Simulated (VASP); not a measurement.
# GaN (P1) in VASP: single point with LDA

Aim: the single point of GaN with LDA.

Everything below comes from runs of VASP 6.6.1. Logs are shortened: lines on timing, memory, paths and dates and some standing lists are left out, and cuts for length are marked.

## Step 1: The cell of the first run

The typed cell holds 8 atoms: a = 4.594 Å, b = 4.392 Å, c = 4.320 Å, α = 90.29°, β = 92.77°, γ = 91.26°.

## Step 2: Single point, LDA (atoms moved at random and the cell strained at random)

File INCAR:

```
SYSTEM = GaN
PREC = Accurate
ENCUT = 520
EDIFF = 1E-6
ISMEAR = 0
SIGMA = 0.05
LREAL = .FALSE.
LASPH = .TRUE.
NELM = 60
ALGO = Normal
ISIF = 2
LWAVE = .FALSE.
LCHARG = .FALSE.
NBANDS = 46
```

File KPOINTS:

```
Automatic mesh
0
G
  6 6 6
  0 0 0
```

File POSCAR:

```
GaN
1.0
    4.5928821551      0.0496639867      0.1076063776
   -0.0496639867     -4.3919186584      0.0117939877
   -0.1076063776      0.0117939877     -4.3190997835
Ga N
4 4
Direct
    0.0133930769      0.4816930626      0.4993167219
    0.5003605116     -0.0240879832      0.5056317264
    0.4841332451      0.4932495469      0.0103906259
   -0.0081759827      0.0139441727     -0.0010082959
    0.7268220393      0.7657158745      0.7229521161
    0.2540441989      0.2664947245      0.7484897618
    0.2773872869      0.7563659850      0.2503335895
    0.7520356239      0.2466246169      0.2638937542
```

Potentials or basis: VASP PAW LDA potentials, release 64 (Ga_d, N).

The run is started by

```bash
cat potpaw_LDA.64/Ga_d/POTCAR potpaw_LDA.64/N/POTCAR > POTCAR
mpirun -np 1 vasp_std > vasp.out
```

OUTCAR:

```text
SYSTEM = GaN
   PREC = Accurate
   ENCUT = 520
   EDIFF = 1E-6
   ISMEAR = 0
   LREAL = .FALSE.
   LASPH = .TRUE.
   NELM = 60
   ISIF = 2

 ion  position               nearest neighbor table
   1  0.013  0.482  0.499-   6 1.79   8 1.83   7 2.04   5 2.10
   2  0.500  0.976  0.506-   5 1.67   7 1.74   8 1.98   6 2.04
   3  0.484  0.493  0.010-   6 1.79   7 1.86   8 1.96   5 2.08
   4  0.992  0.014  0.999-   8 1.93   5 1.97   6 1.98   7 2.03
   5  0.727  0.766  0.723-   2 1.67   4 1.97   3 2.08   1 2.10
   6  0.254  0.266  0.748-   3 1.79   1 1.79   4 1.98   2 2.04
   7  0.277  0.756  0.250-   2 1.74   3 1.86   4 2.03   1 2.04
   8  0.752  0.247  0.264-   1 1.83   4 1.93   3 1.96   2 1.98

  LATTYP: Found a triclinic cell.
 ALAT       =     7.6311466050
 B/A-ratio  =     0.5755642648
 C/A-ratio  =     0.5661608083
 COS(alpha) =     0.0051323549
 COS(beta)  =     0.5400459771
 COS(gamma) =     0.5917451601

  Lattice vectors:

 A1 = (  -4.5349397642,  -4.4533766328,   4.2232873936)
 A2 = (  -0.0496639867,  -4.3919186584,   0.0117939877)
 A3 = (   0.1076063776,  -0.0117939877,   4.3190997835)

Analysis of symmetry for initial positions (statically):
=====================================================================
 Subroutine PRICEL returns:
 Original cell was already a primitive cell.

 Routine SETGRP: Setting up the symmetry group for a
 triclinic supercell.

 Subroutine GETGRP returns: Found  1 space group operations
 (whereof  1 operations were pure point group operations)
 out of a pool of  2 trial point group operations.

The static configuration has the point symmetry C_1 .

Analysis of symmetry for dynamics (positions and initial velocities):
=====================================================================
 Subroutine PRICEL returns:
 Original cell was already a primitive cell.

 Routine SETGRP: Setting up the symmetry group for a
 triclinic supercell.

 Subroutine GETGRP returns: Found  1 space group operations
 (whereof  1 operations were pure point group operations)
 out of a pool of  2 trial point group operations.

The dynamic configuration has the point symmetry C_1 .

 Subroutine INISYM returns: Found  1 space group operations
 (whereof  1 operations are pure point group operations),
 and found     1 'primitive' translations

----------------------------------------------------------------------------------------

                                     Primitive cell

  volume of cell :      87.0607

  direct lattice vectors                    reciprocal lattice vectors
     4.592882155  0.049663987  0.107606378     0.217882346 -0.002478417 -0.005435105
    -0.049663987 -4.391918658  0.011793988     0.002478417 -0.227720782 -0.000683575
    -0.107606378  0.011793988 -4.319099783     0.005435105 -0.000683575 -0.231667006

  length of vectors
     4.594410967  4.392215285  4.320456130     0.217964217  0.227735294  0.231731761

  position of ions in fractional coordinates (direct lattice)
     0.013393077  0.481693063  0.499316722
     0.500360512  0.975912017  0.505631726
     0.484133245  0.493249547  0.010390626
     0.991824017  0.013944173  0.998991704
     0.726822039  0.765715875  0.722952116
     0.254044199  0.266494724  0.748489762
     0.277387287  0.756365985  0.250333590
     0.752035624  0.246624617  0.263893754

  ion indices of the primitive-cell ions
   primitive index   ion index
                 1           1
                 2           2
                 3           3
                 4           4
                 5           5
                 6           6
                 7           7
                 8           8

----------------------------------------------------------------------------------------

 KPOINTS: Automatic mesh

Automatic generation of k-mesh.
 Grid dimensions read from file:
 generate k-points for:    6    6    6

 Generating k-lattice:

  Cartesian coordinates                     Fractional coordinates (reciprocal lattice)
     0.036313724 -0.000413070 -0.000905851     0.166666667  0.000000000  0.000000000
     0.000413070 -0.037953464 -0.000113929    -0.000000000  0.166666667  0.000000000
     0.000905851 -0.000113929 -0.038611168    -0.000000000  0.000000000  0.166666667

  Length of vectors
     0.036327369  0.037955882  0.038621960

  Shift w.r.t. Gamma in fractional coordinates (k-lattice)
     0.000000000  0.000000000  0.000000000

 Subroutine IBZKPT returns following result:
 ===========================================

 Found    112 irreducible k-points:

 Following reciprocal coordinates:
            Coordinates               Weight
  0.000000  0.000000  0.000000      1.000000
  0.166667 -0.000000  0.000000      2.000000
  0.333333 -0.000000  0.000000      2.000000
  0.500000 -0.000000  0.000000      1.000000
  0.000000  0.166667  0.000000      2.000000
  0.166667  0.166667  0.000000      2.000000
[... 16 lines left out ...]
  0.333333 -0.000000  0.166667      2.000000
  0.500000 -0.000000  0.166667      2.000000
 [... further k-points ...]
   k-points           NKPTS =    112   k-points in BZ     NKDIM =    112   number of bands    NBANDS=     46
   number of dos      NEDOS =    301   number of ions     NIONS =      8
   total plane-waves  NPLWV =  41472
   dimension x,y,z NGX =    36 NGY =   36 NGZ =   32
   dimension x,y,z NGXF=    72 NGYF=   72 NGZF=   64
   ions per type =               4   4
   NGX,Y,Z   is equivalent  to a cutoff of  13.03, 13.63, 12.31 a.u.
   NGXF,Y,Z  is equivalent  to a cutoff of  26.05, 27.25, 24.63 a.u.
 SYSTEM =  GaN
   PREC   = accura    normal or accurate (medium, high low for compatibility)
   ISTART =      0    job   : 0-new  1-cont  2-samecut
   ICHARG =      2    charge: 1-file 2-atom 10-const
   ISPIN  =      1    spin polarized calculation?
   LNONCOLLINEAR =      F non collinear calculations
   LSORBIT =      F    spin-orbit coupling
   LASPH  =      T    aspherical Exc in radial PAW
   ENCUT  =  520.0 eV  38.22 Ry    6.18 a.u.   8.54  8.17  8.03*2*pi/ulx,y,z
   NELM   =     60;   NELMIN=  2; NELMDL= -5     # of ELM steps
   EDIFF  = 0.1E-05   stopping-criterion for ELM
   LREAL  =      F    real-space projection
   EDIFFG = 0.1E-04   stopping-criterion for IOM
   NSW    =      0    number of steps for IOM
   IBRION =     -1    ionic relax: 0-MD 1-quasi-New 2-CG
   NFREE  =      0    steps in history (QN), initial steepest desc. (CG)
   ISIF   =      2    stress and relaxation
   ISYM   =      2    0-nonsym 1-usesym 2-fastsym
   POTIM  = 0.5000    time-step for ionic-motion
   TEBEG  =    0.0;   TEEND  =   0.0 temperature during run
   PSTRESS=    0.0 pullay stress
   NELECT =      72.0000    total number of electrons
   NUPDOWN=      -1.0000    fix difference up-down
   EMIN   =  10.00;   EMAX   =-10.00  energy-range for DOS
   EFERMI =   0.00;   METHOD = LEGACY
   ISMEAR =     0;   SIGMA  =   0.05  broadening in eV -4-tet -1-fermi 0-gaus
   EFERMI_NEDOS =   21; number of points for ismear=-14 and -15
   IALGO  =     38    algorithm
   IMIX   =      4    mixing-type and parameters
     AMIX     =   0.40;   BMIX     =  1.00
     AMIX_MAG =   1.60;   BMIX_MAG =  1.00
  volume/ion in A,a.u.               =      10.88        73.44
  Fermi-wavevector in a.u.,A,eV,Ry     =   1.536662  2.903869 32.127829  2.361329
  Thomas-Fermi vector in A             =   2.643279
   LORBIT       =      0    0 simple, 1 ext, 2 COOP (PROOUT), +10 PAW based schemes
   GGA     = CA    functional components
   LHFCALC =     F    Hartree Fock is set to
   AEXX    =    0.0000 exact exchange contribution
   IVDW    =     0    specifies the selected vdW correction
   LEPSILON=     F    determine dielectric tensor
   LRPA    =     F    only Hartree local field effects (RPA)
 non-spin polarized calculation
 Gauss-broadening in eV      SIGMA  =   0.05
  energy-cutoff  :      520.00
  volume of cell :       87.06
 maximum number of plane-waves:      2366
 NGX is ok and might be reduce to    36
   NGX = 17   NGY = 17   NGZ = 17

 number of electron      72.0000021 magnetization

 Free energy of the ion-electron system (eV)
  ---------------------------------------------------
  ext. energy  EPLUGINS =         0.00000000
  ---------------------------------------------------
  free energy    TOTEN  =       -53.89861202 eV

  energy without entropy =      -53.89861202  energy(sigma->0) =      -53.89861202

 E-fermi :   6.0422     XC(G=0): -12.3765

 val. band max:        5.7698747356   @ k =   0.0000   0.0000   0.0000
 cond. band min:       7.5698620572   @ k =   0.0000   0.0000   0.0000
 fundamental gap:      1.7999873216
 Fermi energy:         6.0422028961

 k-point     1 :       0.0000    0.0000    0.0000
  band No.  band energies     occupation
      1     -10.8720      2.00000
      2      -9.7572      2.00000
      3      -9.6205      2.00000
      4      -9.5197      2.00000
      5      -8.1746      2.00000
      6      -8.0869      2.00000
[... 38 lines left out ...]
     45      15.8777      0.00000
     46      16.6611      0.00000

 k-point     2 :       0.1667   -0.0000    0.0000
  band No.  band energies     occupation
      1     -10.7726      2.00000
      2      -9.7618      2.00000
      3      -9.6467      2.00000
      4      -9.5195      2.00000
      5      -8.1632      2.00000
      6      -8.0717      2.00000
[... 38 lines left out ...]
     45      16.0793      0.00000
     46      16.3870      0.00000

 k-point     3 :       0.3333   -0.0000    0.0000
  band No.  band energies     occupation
      1     -10.5161      2.00000
      2      -9.8193      2.00000
      3      -9.7028      2.00000
      4      -9.5167      2.00000
      5      -8.1216      2.00000
      6      -8.0436      2.00000
[... 1018 lines left out ...]
     45      15.5314      0.00000
     46      15.9199      0.00000

 k-point    24 :       0.5000   -0.0000    0.1667
  band No.  band energies     occupation
      1     -10.2594      2.00000
      2      -9.9043      2.00000
      3      -9.7361      2.00000
      4      -9.5317      2.00000
      5      -8.0836      2.00000
      6      -8.0271      2.00000
[... 38 lines left out ...]
     45      14.8787      0.00000
     46      15.6413      0.00000

 [... further k-points ...]
[... 5 lines left out ...]
  --------------------------------------------------------------------------------------
  -------------------------------------------------------------------------------------
  Total        4.3805319      6.9543652      9.4301814     -0.4405697      0.8825601    -11.0880538
  in kB       80.6148655    127.9810816    173.5434921     -8.1077979     16.2417402   -204.0532937
  external PRESSURE =     127.3798131 kB  Pullay stress =       0.0000000 kB

 VOLUME and BASIS-vectors are now :
 -----------------------------------------------------------------------------
  energy-cutoff  :      520.00
  volume of cell :       87.06
      direct lattice vectors                 reciprocal lattice vectors
     4.592882155  0.049663987  0.107606378     0.217882346 -0.002478417 -0.005435105
    -0.049663987 -4.391918658  0.011793988     0.002478417 -0.227720782 -0.000683575
    -0.107606378  0.011793988 -4.319099783     0.005435105 -0.000683575 -0.231667006

 POSITION                                       TOTAL-FORCE (eV/Angst)
 -----------------------------------------------------------------------------------
     -0.01614     -2.10900     -2.14948        -1.189262     -2.865910      0.445762
      2.19522     -4.25531     -2.11852        -1.431652     -5.310648      1.121113
      2.19795     -2.14215      0.01304         2.644373     -1.034660     -0.059809
      4.44714     -0.00020     -4.20785         0.157239      1.026369      0.215549
      3.22239     -3.31834     -3.03526         4.875460      4.045504     -4.592261
      1.07302     -1.14898     -3.20232        -0.279481      2.747846     -0.172545
      1.20951     -3.30517     -1.04245        -4.166519      1.200827      1.727347
      3.41337     -1.04269     -1.05595        -0.610157      0.190671      1.314844
 -----------------------------------------------------------------------------------
    total drift:                                0.000413      0.000054     -0.000774

  FREE ENERGIE OF THE ION-ELECTRON SYSTEM (eV)
  ---------------------------------------------------
  free  energy   TOTEN  =       -53.8986120170 eV

  energy  without entropy=      -53.8986120170  energy(sigma->0) =      -53.89861202
```

Wall time 5.5 min (1 thread of Intel Xeon Platinum 8259CL at 2.50GHz (Skylake/Cascade Lake), shared host); peak memory 0.4 GiB.

What came out:

```yaml
Free_energy: -53.8986 eV
Pressure: 12.7 GPa
Largest_force: 7.825 eV/Å
Band_gap_on_the_k_mesh: 1.80 eV, direct
```

Forces in eV/Å, atoms in the order of the input:
```
Ga  -1.189 -2.866  0.446
Ga  -1.432 -5.311  1.121
Ga   2.644 -1.035 -0.060
Ga   0.157  1.026  0.216
N    4.875  4.046 -4.592
N   -0.279  2.748 -0.173
N   -4.167  1.201  1.727
N   -0.610  0.191  1.315
```

Stress tensor (GPa, compression positive):
```
  8.06  -0.81 -20.41
 -0.81  12.80   1.62
-20.41   1.62  17.35
```

Levels at points of the mesh, in eV from the valence-band top:
```
           k point  band 32  band 33  band 34  band 35  band 36  band 37  band 38  band 39  band 40  band 41
(0.00, 0.00, 0.00)    -2.83    -2.67    -0.43    -0.10     0.00     1.80     2.66     3.24     3.52     5.72
(0.50, 0.00, 0.00)    -3.65    -1.92    -1.77    -1.27    -1.24     4.25     4.56     5.55     5.86     6.94
(0.00, 0.50, 0.00)    -3.35    -2.12    -1.80    -1.71    -1.46     4.35     4.50     5.76     6.09     6.75
(0.50, 0.50, 0.00)    -2.99    -1.63    -1.56    -1.39    -0.88     5.64     5.68     6.23     6.66     6.84
(0.00, 0.00, 0.50)    -3.27    -2.05    -1.95    -1.77    -1.49     4.34     4.52     5.96     6.18     6.84
(0.50, 0.00, 0.50)    -3.10    -1.56    -1.44    -1.16    -1.02     5.43     5.94     6.48     6.75     6.80
(0.00, 0.50, 0.50)    -3.54    -1.37    -1.09    -0.83    -0.73     5.97     6.08     6.29     6.67     7.37
(0.50, 0.50, 0.50)    -1.34    -1.19    -0.96    -0.66    -0.61     4.13     4.40     4.66     4.81     8.17
```

Caveat: the cell differs from its parent crystal (atoms moved at random and the cell strained at random); forces of over 1 eV/Å act on the atoms, so gaps and moduli don't describe the material at rest.
